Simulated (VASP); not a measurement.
# C in VASP: electric field gradients with PBE

Aim: the electric field gradients of C with PBE.

Program: VASP 6.6.1. These are calculated values, not measurements. Logs are shortened: lines on timing, memory, paths and dates and some standing lists are left out, and cuts for length are marked.

## (1) The cell of the first run

The cell holds a slab with vacuum, 1 atom: a = 1.725 Å, b = 1.725 Å, c = 16.000 Å, α = 90.00°, β = 90.00°, γ = 120.00°.

## (2) Electric field gradients, PBE

File INCAR:

```
PREC = Accurate ; ENCUT = 520
EDIFF = 1E-8 ; ISMEAR = -1
SIGMA = 0.03 ; LREAL = F
LASPH = T ; NELM = 120
ALGO = Normal ; ISIF = 2
LWAVE = F ; LCHARG = F
LDIPOL = T ; IDIPOL = 3
DIPOL = 0.5 0.5 0.500 ; GGA = PE
LEFG = T ; NBANDS = 8
GGA_COMPAT = F ; NELMDL = -8
```

File KPOINTS:

```
Automatic mesh
0
Gamma
  21 21 1
```

File POSCAR:

```
C
1.0
    1.7253857788      0.0000000000      0.0000000000
   -0.8626928894      1.4942279158      0.0000000000
    0.0000000000      0.0000000000     16.0000000000
C
1
Direct
    0.0000000000      0.0000000000      0.5000000000
```

Potentials or basis: VASP PAW PBE potentials, release 64 (C).

Run with:

```console
$ cat potpaw_PBE.64/C/POTCAR > POTCAR
$ mpirun -np 1 vasp_std > vasp.out
```

OUTCAR:

```text
PREC = Accurate
   ENCUT = 520
   EDIFF = 1E-8
   ISMEAR = -1
   LREAL = F
   LASPH = T
   NELM = 120
   ISIF = 2
   GGA = PE
   NELMDL = -8

 ion  position               nearest neighbor table
   1  0.000  0.000  0.500-

  LATTYP: Found a hexagonal cell.
 ALAT       =     1.7253857788
 C/A-ratio  =     9.2732884417

  Lattice vectors:

 A1 = (   1.7253857788,   0.0000000000,   0.0000000000)
 A2 = (  -0.8626928894,   1.4942279158,   0.0000000000)
 A3 = (   0.0000000000,   0.0000000000,  16.0000000000)

Analysis of symmetry for initial positions (statically):
=====================================================================
 Subroutine PRICEL returns:
 Original cell was already a primitive cell.

 Routine SETGRP: Setting up the symmetry group for a
 hexagonal supercell.

 Subroutine GETGRP returns: Found 24 space group operations
 (whereof 24 operations were pure point group operations)
 out of a pool of 24 trial point group operations.

The static configuration has the point symmetry D_6h.

Analysis of symmetry for dynamics (positions and initial velocities):
=====================================================================
 Subroutine PRICEL returns:
 Original cell was already a primitive cell.

 Routine SETGRP: Setting up the symmetry group for a
 hexagonal supercell.

 Subroutine GETGRP returns: Found 24 space group operations
 (whereof 24 operations were pure point group operations)
 out of a pool of 24 trial point group operations.

The dynamic configuration has the point symmetry D_6h.

 Subroutine INISYM returns: Found 24 space group operations
 (whereof 24 operations are pure point group operations),
 and found     1 'primitive' translations

----------------------------------------------------------------------------------------

                                     Primitive cell

  volume of cell :      41.2499

  direct lattice vectors                    reciprocal lattice vectors
     1.725385779  0.000000000  0.000000000     0.579580528  0.334620974  0.000000000
    -0.862692889  1.494227916  0.000000000     0.000000000  0.669241947  0.000000000
     0.000000000  0.000000000 16.000000000     0.000000000  0.000000000  0.062500000

  length of vectors
     1.725385779  1.725385779 16.000000000     0.669241947  0.669241947  0.062500000

  position of ions in fractional coordinates (direct lattice)
     0.000000000  0.000000000  0.500000000

  ion indices of the primitive-cell ions
   primitive index   ion index
                 1           1

----------------------------------------------------------------------------------------

 KPOINTS: Automatic mesh

Automatic generation of k-mesh.
 Grid dimensions read from file:
 generate k-points for:   21   21    1

 Generating k-lattice:

  Cartesian coordinates                     Fractional coordinates (reciprocal lattice)
     0.027599073  0.015934332  0.000000000     0.047619048 -0.000000000  0.000000000
     0.000000000  0.031868664  0.000000000     0.000000000  0.047619048  0.000000000
     0.000000000  0.000000000  0.062500000     0.000000000  0.000000000  1.000000000

  Length of vectors
     0.031868664  0.031868664  0.062500000

  Shift w.r.t. Gamma in fractional coordinates (k-lattice)
     0.000000000  0.000000000  0.000000000

 Subroutine IBZKPT returns following result:
 ===========================================

 Found     48 irreducible k-points:

 Following reciprocal coordinates:
            Coordinates               Weight
  0.000000  0.000000  0.000000      1.000000
  0.047619 -0.000000  0.000000      6.000000
  0.095238 -0.000000  0.000000      6.000000
  0.142857 -0.000000  0.000000      6.000000
  0.190476 -0.000000  0.000000      6.000000
  0.238095 -0.000000  0.000000      6.000000
[... 16 lines left out ...]
  0.142857  0.095238  0.000000     12.000000
  0.190476  0.095238  0.000000     12.000000
 [... further k-points ...]
   k-points           NKPTS =     48   k-points in BZ     NKDIM =     48   number of bands    NBANDS=      8
   number of dos      NEDOS =    301   number of ions     NIONS =      1
   total plane-waves  NPLWV =  23520
   dimension x,y,z NGX =    14 NGY =   14 NGZ =  120
   dimension x,y,z NGXF=    28 NGYF=   28 NGZF=  240
   ions per type =               1
   NGX,Y,Z   is equivalent  to a cutoff of  13.49, 13.49, 12.47 a.u.
   NGXF,Y,Z  is equivalent  to a cutoff of  26.98, 26.98, 24.94 a.u.
 SYSTEM =  unknown system
   PREC   = accura    normal or accurate (medium, high low for compatibility)
   ISTART =      0    job   : 0-new  1-cont  2-samecut
   ICHARG =      2    charge: 1-file 2-atom 10-const
   ISPIN  =      1    spin polarized calculation?
   LNONCOLLINEAR =      F non collinear calculations
   LSORBIT =      F    spin-orbit coupling
   LASPH  =      T    aspherical Exc in radial PAW
   ENCUT  =  520.0 eV  38.22 Ry    6.18 a.u.   3.21  3.21 29.75*2*pi/ulx,y,z
   NELM   =    120;   NELMIN=  2; NELMDL= -8     # of ELM steps
   EDIFF  = 0.1E-07   stopping-criterion for ELM
   LREAL  =      F    real-space projection
   EDIFFG = 0.1E-06   stopping-criterion for IOM
   NSW    =      0    number of steps for IOM
   IBRION =     -1    ionic relax: 0-MD 1-quasi-New 2-CG
   NFREE  =      0    steps in history (QN), initial steepest desc. (CG)
   ISIF   =      2    stress and relaxation
   ISYM   =      2    0-nonsym 1-usesym 2-fastsym
   POTIM  = 0.5000    time-step for ionic-motion
   TEBEG  =    0.0;   TEEND  =   0.0 temperature during run
   PSTRESS=    0.0 pullay stress
   NELECT =       4.0000    total number of electrons
   NUPDOWN=      -1.0000    fix difference up-down
   EMIN   =  10.00;   EMAX   =-10.00  energy-range for DOS
   EFERMI =   0.00;   METHOD = LEGACY
   ISMEAR =    -1;   SIGMA  =   0.03  broadening in eV -4-tet -1-fermi 0-gaus
   EFERMI_NEDOS =   21; number of points for ismear=-14 and -15
   IALGO  =     38    algorithm
   IMIX   =      4    mixing-type and parameters
     AMIX     =   0.40;   BMIX     =  1.00
     AMIX_MAG =   1.60;   BMIX_MAG =  1.00
  volume/ion in A,a.u.               =      41.25       278.37
  Fermi-wavevector in a.u.,A,eV,Ry     =   0.752120  1.421301  7.696605  0.565685
  Thomas-Fermi vector in A             =   1.849258
   LORBIT       =      0    0 simple, 1 ext, 2 COOP (PROOUT), +10 PAW based schemes
   GGA     = PE    functional components
[... 5 lines left out ...]
 non-spin polarized calculation
  energy-cutoff  :      520.00
  volume of cell :       41.25
 maximum number of plane-waves:      1145
 NGX is ok and might be reduce to    14
   NGX =  7   NGY =  7   NGZ = 59

 number of electron       4.0000000 magnetization

 dipolmoment           0.000000      0.000000     -0.000000 electrons x Angstroem

 Free energy of the ion-electron system (eV)
  ---------------------------------------------------
  ext. energy  EPLUGINS =         0.00000000
  ---------------------------------------------------
  free energy    TOTEN  =        -5.28846530 eV

  energy without entropy =       -5.28607290  energy(sigma->0) =       -5.28726910

 E-fermi :  -2.2063     XC(G=0):  -2.7986

 val. band max:       -2.2088305973   @ k =   0.3333   0.0952   0.0000
 cond. band min:      -2.1995364359   @ k =   0.2857   0.1905   0.0000
 fundamental gap:      0.0092941614
 Fermi energy:        -2.2063204103

 k-point     1 :       0.0000    0.0000    0.0000
  band No.  band energies     occupation
      1     -23.3017      2.00000
      2     -10.5862      2.00000
      3       0.9401      0.00000
      4       1.9672      0.00000
      5       2.4684      0.00000
      6       4.0697      0.00000
      7       4.6805      0.00000
      8       7.4960      0.00000

 k-point     2 :       0.0476   -0.0000    0.0000
  band No.  band energies     occupation
      1     -23.1870      2.00000
      2     -10.4487      2.00000
      3       1.0867      0.00000
      4       2.1182      0.00000
      5       2.6199      0.00000
      6       4.2206      0.00000
      7       4.8277      0.00000
      8       7.6451      0.00000

 k-point     3 :       0.0952   -0.0000    0.0000
  band No.  band energies     occupation
      1     -22.8431      2.00000
      2     -10.0377      2.00000
      3       1.5247      0.00000
      4       2.5711      0.00000
      5       3.0739      0.00000
      6       4.6729      0.00000
      7       5.2668      0.00000
      8       8.0920      0.00000

 k-point     4 :       0.1429   -0.0000    0.0000
  band No.  band energies     occupation
      1     -22.2715      2.00000
      2      -9.3571      2.00000
      3       2.2459      0.00000
      4       3.3251      0.00000
      5       3.8282      0.00000
      6       5.4259      0.00000
      7       5.9806      0.00000
      8       8.8347      0.00000

 k-point     5 :       0.1905   -0.0000    0.0000
  band No.  band energies     occupation
      1     -21.4747      2.00000
      2      -8.4149      2.00000
      3       3.2115      0.00000
      4       4.3786      0.00000
      5       4.8700      0.00000
      6       6.4778      0.00000
      7       6.7833      0.00000
      8       8.3081      0.00000
[... 177 lines left out ...]
 k-point    22 :       0.0952    0.0952    0.0000
  band No.  band energies     occupation
      1     -21.9291      2.00000
      2      -8.9516      2.00000
      3       2.6737      0.00000
      4       3.7770      0.00000
      5       4.2795      0.00000
      6       5.8772      0.00000
      7       6.3964      0.00000
      8       9.2791      0.00000

 k-point    23 :       0.1429    0.0952    0.0000
  band No.  band energies     occupation
      1     -21.1330      2.00000
      2      -8.0147      2.00000
      3       3.6218      0.00000
      4       4.8294      0.00000
      5       5.3154      0.00000
      6       6.9278      0.00000
      7       7.1029      0.00000
      8       8.4903      0.00000

 k-point    24 :       0.1905    0.0952    0.0000
  band No.  band energies     occupation
      1     -20.1162      2.00000
      2      -6.8327      2.00000
      3       4.2945      0.00000
      4       6.0263      0.00000
      5       6.1769      0.00000
      6       6.8428      0.00000
      7       8.2725      0.00000
      8       8.3174      0.00000

 [... further k-points ...]

------------------------ aborting loop because EDIFF is reached ----------------------------------------

 vacuum level on the upper side and lower side of the slab       (xc-potential included)        -0.066        -0.066

  FORCE on cell =-STRESS in cart. coord.  units (eV):
  Direction    XX          YY          ZZ          XY          YZ          ZX
  --------------------------------------------------------------------------------------
  -------------------------------------------------------------------------------------
  Total       -0.2182412     -0.2182412     -0.0059299      0.0000000      0.0000000     -0.0000000
  in kB       -8.4766495     -8.4766495     -0.2303199      0.0000000      0.0000000     -0.0000000
  external PRESSURE =      -5.7278729 kB  Pullay stress =       0.0000000 kB

 VOLUME and BASIS-vectors are now :
 -----------------------------------------------------------------------------
  energy-cutoff  :      520.00
  volume of cell :       41.25
      direct lattice vectors                 reciprocal lattice vectors
     1.725385779  0.000000000  0.000000000     0.579580528  0.334620974  0.000000000
    -0.862692889  1.494227916  0.000000000     0.000000000  0.669241947  0.000000000
     0.000000000  0.000000000 16.000000000     0.000000000  0.000000000  0.062500000

 POSITION                                       TOTAL-FORCE (eV/Angst)
 -----------------------------------------------------------------------------------
      0.00000      0.00000      8.00000        -0.000000      0.000000      0.000000
 -----------------------------------------------------------------------------------
    total drift:                                0.000000     -0.000000     -0.000000

  FREE ENERGIE OF THE ION-ELECTRON SYSTEM (eV)
  ---------------------------------------------------
  free  energy   TOTEN  =        -5.2884652975 eV

  energy  without entropy=       -5.2860729048  energy(sigma->0) =       -5.28726910

 Electric field gradients (V/A^2)
---------------------------------------------------------------------
 ion       V_xx      V_yy      V_zz      V_xy      V_xz      V_yz
---------------------------------------------------------------------
   1      16.768    16.768   -33.536     0.000    -0.000     0.000
---------------------------------------------------------------------

 Electric field gradients after diagonalization (V/A^2)
 (convention: |V_zz| > |V_xx| > |V_yy|)
----------------------------------------------------------------------
 ion       V_xx      V_yy      V_zz     asymmetry (V_yy - V_xx)/ V_zz
----------------------------------------------------------------------
   1      16.768    16.768   -33.536       0.000
----------------------------------------------------------------------

           NMR quadrupolar parameters

 Cq : quadrupolar parameter    Cq=e*Q*V_zz/h
 eta: asymmetry parameters     (V_yy - V_xx)/ V_zz
 Q  : nuclear electric quadrupole moment in mb (millibarn)
----------------------------------------------------------------------
 ion       Cq(MHz)       eta       Q (mb)
----------------------------------------------------------------------
   1      -0.081       0.000       1.000
----------------------------------------------------------------------

 vacuum level on the upper side and lower side of the slab         2.081         2.081
```

It took 16 s on 1 thread of Intel Xeon Platinum 8559C (Emerald Rapids), shared host; peak memory 0.15 GiB.

What came out:

| Item | Value |
| --- | --- |
| Free energy | -5.2885 eV |
| Band gap on the k mesh | zero (bands 2 and 3 overlap by 1.23 eV) |
| Largest electric field gradient by atom | C -33.5 V/Å² |

Levels at points of the mesh, in eV from the Fermi level:
```csv
k point,band 1,band 2,band 3,band 4,band 5,band 6
"(0.00, 0.00, 0.00)",-21.10,-8.38,3.15,4.17,4.67,6.28
```

Electric field gradients, principal values (V/Å²):
```tsv
atom	least	middle	greatest (by size)
1 C	16.768	16.768	-33.536
```

Caveat: without QUAD_EFG the Cq values of the log hold for a quadrupole moment of 1 mb, not for the nuclei.
